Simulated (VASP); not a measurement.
Runs of VASP 6.6.1 on Sr. The structure is that of space group Fm-3m (No. 225), or close to it. The cells are those of the table. 

```tsv
level	potentials or basis	cell	cutoff (eV)	smearing	gap on the mesh (eV)	pressure (GPa)
LDA	VASP PAW LDA potentials, release 64 (Sr_sv)	a = 4.303 Å, angles 60.0°, 1 atom	500	fermi-dirac 0.02 eV	none	(a)
LDA	VASP PAW LDA potentials, release 64 (Sr_sv)	a = 4.185 Å, angles 60.0°, 1 atom	500	fermi-dirac 0.1 eV	-	-0.8
r2SCAN	VASP PAW PBE potentials, release 64 (Sr_sv)	a = 4.303 Å, angles 60.0°, 1 atom	520	gaussian 0.1 eV	none	0.1
revPBE+D4	VASP PAW PBE potentials, release 64 (Sr_sv)	a = 4.303 Å, angles 60.0°, 1 atom	520	tetrahedron	none	-0.4
```

Alike in all rows: no spin polarisation.

Q: Fill in the values left out.

A: (a) -1.6.

Caveats: the PAW data sets were made with another functional, which shifts forces and pressure a little (at least some runs); tetrahedron occupations give inexact forces and stress in metals (at least some runs).

A k mesh can miss the band edges, and the runs leave out spin-orbit coupling on Sr.

A gap of «none» marks levels without a gap at the run's occupations.

Wall times: revPBE+D4 single point, 15 s; LDA single point (2 runs), 16 to 20 s each; r2SCAN single point, 72 s. They ran on one MPI rank of Intel Xeon 8259CL or Intel Xeon Platinum 8375C (Ice Lake). Launch command: `mpirun -np 1 vasp_std > vasp.out`. This isn't a like-for-like benchmark. The hosts were shared with other jobs.
